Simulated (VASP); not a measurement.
# AlCo (Pm-3m) in VASP: a series of runs

AlCo is run at these levels: PBE+D3(BJ); tasks: single point, relaxation of cell and atoms.

All numbers are computed with VASP 6.6.1; they aren't measurements. Logs are shortened: lines on timing, memory, paths and dates and some standing lists are left out, and cuts for length are marked.

### 1 The cell of the first run

Symmetry: Pm-3m, No. 221, cubic system. The conventional cell has a = 2.819 Å, b = 2.819 Å, c = 2.819 Å, α = 90.00°, β = 90.00°, γ = 90.00°. Co (site symmetry m-3m) has 8 Al at 2.44 Å and 6 Co at 2.82 Å within 3.2 Å. Within 3.2 Å of Al (site symmetry m-3m) lie 8 Co at 2.44 Å and 6 Al at 2.82 Å.

### 2 Single point, PBE+D3(BJ)

Contents of INCAR:

```
ALGO = Normal
EDIFF = 1E-6
ENCUT = 600
GGA = PE
GGA_COMPAT = False
ISIF = 2
ISMEAR = 0
IVDW = 12
LASPH = True
LCHARG = True
LELF = True
LREAL = False
LVHAR = True
LWAVE = False
NBANDS = 13
NELM = 120
PREC = Accurate
SIGMA = 0.1
```

Contents of KPOINTS:

```
k-points
0
Gamma
  14 14 14
```

Contents of POSCAR:

```
AlCo
1.0
    2.8190654313      0.0000000000      0.0000000000
    0.0000000000      2.8190654313      0.0000000000
    0.0000000000      0.0000000000      2.8190654313
Co Al
1 1
Direct
    0.0000000000      0.0000000000      0.0000000000
    0.5000000000      0.5000000000      0.5000000000
```

Potentials or basis: VASP PAW PBE potentials, release 64 (Co, Al).

Launch:

```console
> cat potpaw_PBE.64/Co/POTCAR potpaw_PBE.64/Al/POTCAR > POTCAR
> mpirun -np 1 vasp_std > vasp.out
```

OUTCAR:

```text
EDIFF = 1E-6
   ENCUT = 600
   GGA = PE
   ISIF = 2
   ISMEAR = 0
   IVDW = 12
   LASPH = True
   LREAL = False
   NELM = 120
   PREC = Accurate
 IVDW          = 12

 ion  position               nearest neighbor table
   1  0.000  0.000  0.000-   2 2.44   2 2.44   2 2.44   2 2.44   2 2.44   2 2.44   2 2.44   2 2.44

   2  0.500  0.500  0.500-   1 2.44   1 2.44   1 2.44   1 2.44   1 2.44   1 2.44   1 2.44   1 2.44

  LATTYP: Found a simple cubic cell.
 ALAT       =     2.8190654313

  Lattice vectors:

 A1 = (   2.8190654313,   0.0000000000,   0.0000000000)
 A2 = (   0.0000000000,   2.8190654313,   0.0000000000)
 A3 = (   0.0000000000,   0.0000000000,   2.8190654313)

Analysis of symmetry for initial positions (statically):
=====================================================================
 Subroutine PRICEL returns:
 Original cell was already a primitive cell.

 Routine SETGRP: Setting up the symmetry group for a
 simple cubic supercell.

 Subroutine GETGRP returns: Found 48 space group operations
 (whereof 48 operations were pure point group operations)
 out of a pool of 48 trial point group operations.

The static configuration has the point symmetry O_h .

Analysis of symmetry for dynamics (positions and initial velocities):
=====================================================================
 Subroutine PRICEL returns:
 Original cell was already a primitive cell.

 Routine SETGRP: Setting up the symmetry group for a
 simple cubic supercell.

 Subroutine GETGRP returns: Found 48 space group operations
 (whereof 48 operations were pure point group operations)
 out of a pool of 48 trial point group operations.

The dynamic configuration has the point symmetry O_h .

 Subroutine INISYM returns: Found 48 space group operations
 (whereof 48 operations are pure point group operations),
 and found     1 'primitive' translations

----------------------------------------------------------------------------------------

                                     Primitive cell

  volume of cell :      22.4035

  direct lattice vectors                    reciprocal lattice vectors
     2.819065431  0.000000000  0.000000000     0.354727488  0.000000000  0.000000000
     0.000000000  2.819065431  0.000000000     0.000000000  0.354727488  0.000000000
     0.000000000  0.000000000  2.819065431     0.000000000  0.000000000  0.354727488

  length of vectors
[... 90 lines left out ...]
   POTIM  = 0.5000    time-step for ionic-motion
   TEBEG  =    0.0;   TEEND  =   0.0 temperature during run
   PSTRESS=    0.0 pullay stress
   NELECT =      12.0000    total number of electrons
   NUPDOWN=      -1.0000    fix difference up-down
   EMIN   =  10.00;   EMAX   =-10.00  energy-range for DOS
   EFERMI =   0.00;   METHOD = LEGACY
   ISMEAR =     0;   SIGMA  =   0.10  broadening in eV -4-tet -1-fermi 0-gaus
   EFERMI_NEDOS =   21; number of points for ismear=-14 and -15
   IALGO  =     38    algorithm
   IMIX   =      4    mixing-type and parameters
     AMIX     =   0.40;   BMIX     =  1.00
     AMIX_MAG =   1.60;   BMIX_MAG =  1.00
  volume/ion in A,a.u.               =      11.20        75.59
  Fermi-wavevector in a.u.,A,eV,Ry     =   1.329526  2.512439 24.050185  1.767639
  Thomas-Fermi vector in A             =   2.458682
   LORBIT       =      0    0 simple, 1 ext, 2 COOP (PROOUT), +10 PAW based schemes
   GGA     = PE    functional components
   LHFCALC =     F    Hartree Fock is set to
   AEXX    =    0.0000 exact exchange contribution
   IVDW    =    12    specifies the selected vdW correction
   LEPSILON=     F    determine dielectric tensor
   LRPA    =     F    only Hartree local field effects (RPA)
 non-spin polarized calculation
 Gauss-broadening in eV      SIGMA  =   0.10
  energy-cutoff  :      600.00
  volume of cell :       22.40
 maximum number of plane-waves:       768
 NGX is ok and might be reduce to    24

 number of electron      11.9999996 magnetization

 Free energy of the ion-electron system (eV)
  ---------------------------------------------------
  ext. energy  EPLUGINS =         0.00000000
  ---------------------------------------------------
  free energy    TOTEN  =       -11.97532498 eV

  energy without entropy =      -11.97197976  energy(sigma->0) =      -11.97365237

 E-fermi :  11.0382     XC(G=0): -12.4252

 val. band max:       11.0335775536   @ k =   0.5000   0.3571   0.0714
 cond. band min:      11.0944648365   @ k =   0.5000   0.3571   0.2857
 fundamental gap:      0.0608872829
 Fermi energy:        11.0381835512

 k-point     1 :       0.0000    0.0000    0.0000
  band No.  band energies     occupation
      1      -0.2782      2.00000
      2       7.9112      2.00000
      3       7.9112      2.00000
      4      10.1385      2.00000
      5      10.1385      2.00000
      6      10.1385      2.00000
      7      17.1536      0.00000
      8      17.1536      0.00000
      9      17.1536      0.00000
     10      19.8903      0.00000
     11      19.8903      0.00000
     12      26.8210      0.00000
     13      33.0481      0.00000
[... 354 lines left out ...]
  band No.  band energies     occupation
      1       2.8854      2.00000
      2       6.8374      2.00000
      3       8.3894      2.00000
      4       9.0944      2.00000
      5       9.4495      2.00000
      6       9.8853      2.00000
      7      11.7193      0.00000
      8      15.6326      0.00000
      9      19.5735      0.00000
     10      21.0855      0.00000
     11      23.4498      0.00000
     12      25.8777      0.00000
     13      28.1665      0.00000

 [... further k-points ...]

------------------------ aborting loop because EDIFF is reached ----------------------------------------

 Edisp (eV)   -0.89873

 E8    (eV) :    -0.3995

  FORCE on cell =-STRESS in cart. coord.  units (eV):
  Direction    XX          YY          ZZ          XY          YZ          ZX
  --------------------------------------------------------------------------------------
  -------------------------------------------------------------------------------------
  Total      -0.00865    -0.00865    -0.00865    -0.00000    -0.00000     0.00000
  in kB      -0.61877    -0.61877    -0.61877    -0.00000    -0.00000     0.00000
  external pressure =       -0.62 kB  Pullay stress =        0.00 kB

 VOLUME and BASIS-vectors are now :
 -----------------------------------------------------------------------------
  energy-cutoff  :      600.00
  volume of cell :       22.40
      direct lattice vectors                 reciprocal lattice vectors
     2.819065431  0.000000000  0.000000000     0.354727488  0.000000000  0.000000000
     0.000000000  2.819065431  0.000000000     0.000000000  0.354727488  0.000000000
     0.000000000  0.000000000  2.819065431     0.000000000  0.000000000  0.354727488

 POSITION                                       TOTAL-FORCE (eV/Angst)
 -----------------------------------------------------------------------------------
      0.00000      0.00000      0.00000         0.000000      0.000000      0.000000
      1.40953      1.40953      1.40953         0.000000      0.000000      0.000000
 -----------------------------------------------------------------------------------
    total drift:                                0.000000      0.000000      0.000000

  FREE ENERGIE OF THE ION-ELECTRON SYSTEM (eV)
  ---------------------------------------------------
  free  energy   TOTEN  =       -12.8740557779 eV

  energy  without entropy=      -12.8707105590  energy(sigma->0) =      -12.87238317
```

It took 18 s on 1 thread of Intel Xeon 8481C, shared host; peak memory 0.18 GiB.

Results:

* Free energy: -12.8741 eV
* Pressure: -0.1 GPa
* Band gap on the k mesh: zero (bands 6 and 7 overlap by 2.64 eV)
* Dispersion energy per atom: -0.449 eV

Caveat: the run has no spin polarisation.

### 3 Relaxation of cell and atoms, PBE+D3(BJ)

Contents of INCAR:

```
SYSTEM = AlCo
PREC = Accurate ; ENCUT = 600
EDIFF = 1E-7 ; ISMEAR = 0
SIGMA = 0.1 ; LREAL = .FALSE.
LASPH = .TRUE. ; NELM = 120
ALGO = Normal ; ISIF = 3
LWAVE = .FALSE. ; LCHARG = .FALSE.
GGA = PE ; IVDW = 12
IBRION = 2 ; NSW = 100
EDIFFG = -0.002 ; GGA_COMPAT = .FALSE.
NELMIN = 4
```

Contents of KPOINTS:

```
Automatic mesh
0
G
  14 14 14
  0 0 0
```

Contents of POSCAR:

```
AlCo
1.0
    2.8200000000      0.0000000000      0.0000000000
    0.0000000000      2.8200000000      0.0000000000
    0.0000000000      0.0000000000      2.8200000000
Co Al
1 1
Direct
    0.0000000000      0.0000000000      0.0000000000
    0.5000000000      0.5000000000      0.5000000000
```

Potentials or basis: VASP PAW PBE potentials, release 64 (Co, Al).

Launch:

```console
> cat potpaw_PBE.64/Co/POTCAR potpaw_PBE.64/Al/POTCAR > POTCAR
> mpirun -np 1 vasp_std > vasp.out
```

OUTCAR:

```text
SYSTEM = AlCo
   PREC = Accurate
   ENCUT = 600
   EDIFF = 1E-7
   ISMEAR = 0
   LREAL = .FALSE.
   LASPH = .TRUE.
   NELM = 120
   ISIF = 3
   GGA = PE
   IVDW = 12
   IBRION = 2
   NSW = 100
   EDIFFG = -0.002
   NELMIN = 4
 IVDW          = 12

 ion  position               nearest neighbor table
   1  0.000  0.000  0.000-   2 2.44   2 2.44   2 2.44   2 2.44   2 2.44   2 2.44   2 2.44   2 2.44

   2  0.500  0.500  0.500-   1 2.44   1 2.44   1 2.44   1 2.44   1 2.44   1 2.44   1 2.44   1 2.44

  LATTYP: Found a simple cubic cell.
 ALAT       =     2.8200000000

  Lattice vectors:

 A1 = (   2.8200000000,   0.0000000000,   0.0000000000)
 A2 = (   0.0000000000,   2.8200000000,   0.0000000000)
 A3 = (   0.0000000000,   0.0000000000,   2.8200000000)

Analysis of symmetry for initial positions (statically):
=====================================================================
 Subroutine PRICEL returns:
 Original cell was already a primitive cell.

 Routine SETGRP: Setting up the symmetry group for a
 simple cubic supercell.

 Subroutine GETGRP returns: Found 48 space group operations
 (whereof 48 operations were pure point group operations)
 out of a pool of 48 trial point group operations.

The static configuration has the point symmetry O_h .

Analysis of symmetry for dynamics (positions and initial velocities):
=====================================================================
 Subroutine PRICEL returns:
 Original cell was already a primitive cell.

 Routine SETGRP: Setting up the symmetry group for a
 simple cubic supercell.

 Subroutine GETGRP returns: Found 48 space group operations
 (whereof 48 operations were pure point group operations)
 out of a pool of 48 trial point group operations.

The dynamic configuration has the point symmetry O_h .

 Subroutine INISYM returns: Found 48 space group operations
 (whereof 48 operations are pure point group operations),
 and found     1 'primitive' translations

----------------------------------------------------------------------------------------

                                     Primitive cell

  volume of cell :      22.4258

  direct lattice vectors                    reciprocal lattice vectors
     2.820000000  0.000000000  0.000000000     0.354609929  0.000000000  0.000000000
     0.000000000  2.820000000  0.000000000     0.000000000  0.354609929  0.000000000
     0.000000000  0.000000000  2.820000000     0.000000000  0.000000000  0.354609929

  length of vectors
     2.820000000  2.820000000  2.820000000     0.354609929  0.354609929  0.354609929

  position of ions in fractional coordinates (direct lattice)
     0.000000000  0.000000000  0.000000000
     0.500000000  0.500000000  0.500000000

  ion indices of the primitive-cell ions
   primitive index   ion index
                 1           1
                 2           2

----------------------------------------------------------------------------------------

 KPOINTS: Automatic mesh

Automatic generation of k-mesh.
 Grid dimensions read from file:
 generate k-points for:   14   14   14

 Generating k-lattice:

  Cartesian coordinates                     Fractional coordinates (reciprocal lattice)
     0.025329281  0.000000000  0.000000000     0.071428571  0.000000000  0.000000000
     0.000000000  0.025329281  0.000000000     0.000000000  0.071428571  0.000000000
     0.000000000  0.000000000  0.025329281     0.000000000  0.000000000  0.071428571

  Length of vectors
     0.025329281  0.025329281  0.025329281

  Shift w.r.t. Gamma in fractional coordinates (k-lattice)
     0.000000000  0.000000000  0.000000000

 Subroutine IBZKPT returns following result:
 ===========================================

 Found    120 irreducible k-points:

 Following reciprocal coordinates:
            Coordinates               Weight
  0.000000  0.000000  0.000000      1.000000
  0.071429  0.000000  0.000000      6.000000
  0.142857  0.000000  0.000000      6.000000
  0.214286  0.000000  0.000000      6.000000
  0.285714  0.000000  0.000000      6.000000
  0.357143  0.000000  0.000000      6.000000
[... 16 lines left out ...]
  0.285714  0.214286  0.000000     24.000000
  0.357143  0.214286  0.000000     24.000000
 [... further k-points ...]
   k-points           NKPTS =    120   k-points in BZ     NKDIM =    120   number of bands    NBANDS=     10
   number of dos      NEDOS =    301   number of ions     NIONS =      2
   total plane-waves  NPLWV =  13824
   dimension x,y,z NGX =    24 NGY =   24 NGZ =   24
   dimension x,y,z NGXF=    48 NGYF=   48 NGZF=   48
   ions per type =               1   1
   NGX,Y,Z   is equivalent  to a cutoff of  14.15, 14.15, 14.15 a.u.
   NGXF,Y,Z  is equivalent  to a cutoff of  28.30, 28.30, 28.30 a.u.
 SYSTEM =  AlCo
   PREC   = accura    normal or accurate (medium, high low for compatibility)
   ISTART =      0    job   : 0-new  1-cont  2-samecut
   ICHARG =      2    charge: 1-file 2-atom 10-const
   ISPIN  =      1    spin polarized calculation?
   LNONCOLLINEAR =      F non collinear calculations
   LSORBIT =      F    spin-orbit coupling
   LASPH  =      T    aspherical Exc in radial PAW
   ENCUT  =  600.0 eV  44.10 Ry    6.64 a.u.   5.63  5.63  5.63*2*pi/ulx,y,z
   NELM   =    120;   NELMIN=  4; NELMDL= -5     # of ELM steps
   EDIFF  = 0.1E-06   stopping-criterion for ELM
   LREAL  =      F    real-space projection
   EDIFFG = -.2E-02   stopping-criterion for IOM
   NSW    =    100    number of steps for IOM
   IBRION =      2    ionic relax: 0-MD 1-quasi-New 2-CG
   NFREE  =      1    steps in history (QN), initial steepest desc. (CG)
   ISIF   =      3    stress and relaxation
   ISYM   =      2    0-nonsym 1-usesym 2-fastsym
   POTIM  = 0.5000    time-step for ionic-motion
   TEBEG  =    0.0;   TEEND  =   0.0 temperature during run
   PSTRESS=    0.0 pullay stress
   NELECT =      12.0000    total number of electrons
   NUPDOWN=      -1.0000    fix difference up-down
   EMIN   =  10.00;   EMAX   =-10.00  energy-range for DOS
   EFERMI =   0.00;   METHOD = LEGACY
   ISMEAR =     0;   SIGMA  =   0.10  broadening in eV -4-tet -1-fermi 0-gaus
   EFERMI_NEDOS =   21; number of points for ismear=-14 and -15
   IALGO  =     38    algorithm
   IMIX   =      4    mixing-type and parameters
     AMIX     =   0.40;   BMIX     =  1.00
     AMIX_MAG =   1.60;   BMIX_MAG =  1.00
  volume/ion in A,a.u.               =      11.21        75.67
  Fermi-wavevector in a.u.,A,eV,Ry     =   1.329085  2.511607 24.034247  1.766467
  Thomas-Fermi vector in A             =   2.458274
   LORBIT       =      0    0 simple, 1 ext, 2 COOP (PROOUT), +10 PAW based schemes
   GGA     = PE    functional components
   LHFCALC =     F    Hartree Fock is set to
   AEXX    =    0.0000 exact exchange contribution
   IVDW    =    12    specifies the selected vdW correction
   LEPSILON=     F    determine dielectric tensor
   LRPA    =     F    only Hartree local field effects (RPA)
 conjugate gradient relaxation of ions
 non-spin polarized calculation
 Gauss-broadening in eV      SIGMA  =   0.10
  energy-cutoff  :      600.00
  volume of cell :       22.43
 maximum number of plane-waves:       768
 NGX is ok and might be reduce to    24

--------------------------------------- Ionic step        1  -------------------------------------------

 number of electron      11.9999996 magnetization

 Free energy of the ion-electron system (eV)
  ---------------------------------------------------
  ext. energy  EPLUGINS =         0.00000000
  ---------------------------------------------------
  free energy    TOTEN  =       -11.97622883 eV

  energy without entropy =      -11.97287797  energy(sigma->0) =      -11.97455340

------------------------ aborting loop because EDIFF is reached ----------------------------------------

 Edisp (eV)   -0.89780

 E8    (eV) :    -0.3991
[... 71 lines left out ...]
--------------------------------------- Ionic step        3  -------------------------------------------

 number of electron      11.9999996 magnetization

 Free energy of the ion-electron system (eV)
  ---------------------------------------------------
  ext. energy  EPLUGINS =         0.00000000
  ---------------------------------------------------
  free energy    TOTEN  =       -11.97474578 eV

  energy without entropy =      -11.97140372  energy(sigma->0) =      -11.97307475

 E-fermi :  11.0471     XC(G=0): -12.4283

 val. band max:       11.0425469515   @ k =   0.5000   0.3571   0.0714
 cond. band min:      11.1030934168   @ k =   0.5000   0.3571   0.2857
 fundamental gap:      0.0605464653
 Fermi energy:        11.0471194401

 k-point     1 :       0.0000    0.0000    0.0000
  band No.  band energies     occupation
      1      -0.2738      2.00000
      2       7.9170      2.00000
      3       7.9170      2.00000
      4      10.1466      2.00000
      5      10.1466      2.00000
      6      10.1466      2.00000
      7      17.1655      0.00000
      8      17.1655      0.00000
      9      17.1655      0.00000
     10      19.9017      0.00000
[... 287 lines left out ...]
 k-point    24 :       0.3571    0.2143    0.0000
  band No.  band energies     occupation
      1       2.8910      2.00000
      2       6.8437      2.00000
      3       8.3959      2.00000
      4       9.1015      2.00000
      5       9.4569      2.00000
      6       9.8932      2.00000
      7      11.7289      0.00000
      8      15.6443      0.00000
      9      19.5852      0.00000
     10      21.0992      0.00000

 [... further k-points ...]

------------------------ aborting loop because EDIFF is reached ----------------------------------------

 Edisp (eV)   -0.89932

 E8    (eV) :    -0.3998
[... 25 lines left out ...]
  FREE ENERGIE OF THE ION-ELECTRON SYSTEM (eV)
  ---------------------------------------------------
  free  energy   TOTEN  =       -12.8740647119 eV

  energy  without entropy=      -12.8707226505  energy(sigma->0) =      -12.87239368

 reached required accuracy - stopping structural energy minimisation
```

OSZICAR:

```text
N       E                     dE             d eps       ncg     rms          rms(c)
DAV:   1     0.417086135074E+02    0.41709E+02   -0.60245E+03  2400   0.144E+03
DAV:   2    -0.121486508322E+02   -0.53857E+02   -0.51264E+02  2422   0.205E+02
DAV:   3    -0.136347121984E+02   -0.14861E+01   -0.14727E+01  2852   0.447E+01
[... 21 lines left out ...]
DAV:   1    -0.119750042857E+02   -0.13649E-02   -0.37187E-03  2542   0.108E+00    0.142E-01
DAV:   2    -0.119753584351E+02   -0.35415E-03   -0.10327E-02  2722   0.152E+00    0.192E-01
DAV:   3    -0.119747553583E+02    0.60308E-03   -0.44079E-03  2702   0.101E+00    0.227E-02
DAV:   4    -0.119747458057E+02    0.95526E-05   -0.27194E-05  2554   0.545E-02    0.276E-03
DAV:   5    -0.119747457821E+02    0.23555E-07   -0.59862E-07  2928   0.889E-03
   3 F= -.12874065E+02 E0= -.12872394E+02  d E =-.330969E-04
```

Run time: 28 s. Hardware: 1 thread of Intel Xeon (Emerald Rapids), shared host; peak memory 0.19 GiB.

What came out:

- Free energy: -12.8741 eV
- Relaxed volume: 11.19 Å³/atom
- Relaxed cell: a = 2.818 Å, b = 2.818 Å, c = 2.818 Å, α = 90.00°, β = 90.00°, γ = 90.00°
- Space group after relaxing (to 0.1 Å): Pm-3m (No. 221)
- Energy gained by relaxing: 0.0 meV/atom
- Ionic steps: 3
- Pressure after relaxing: 0.0 GPa
- Band gap on the k mesh: zero (bands 6 and 7 overlap by 2.64 eV)
- Dispersion energy per atom: -0.450 eV

Final structure:
```
Co Al
1.0
     2.81847    0.00000    0.00000
     0.00000    2.81847    0.00000
     0.00000    0.00000    2.81847
Co Al
1 1
Cartesian
  0.0000 0.0000 0.0000
  1.4092 1.4092 1.4092
```

Caveat: the run has no spin polarisation. Spin polarisation is off, so any magnetic state and its effect on volume and gap are missing.

The gap in the log of VASP goes by the Fermi energy; the results here count the filled bands.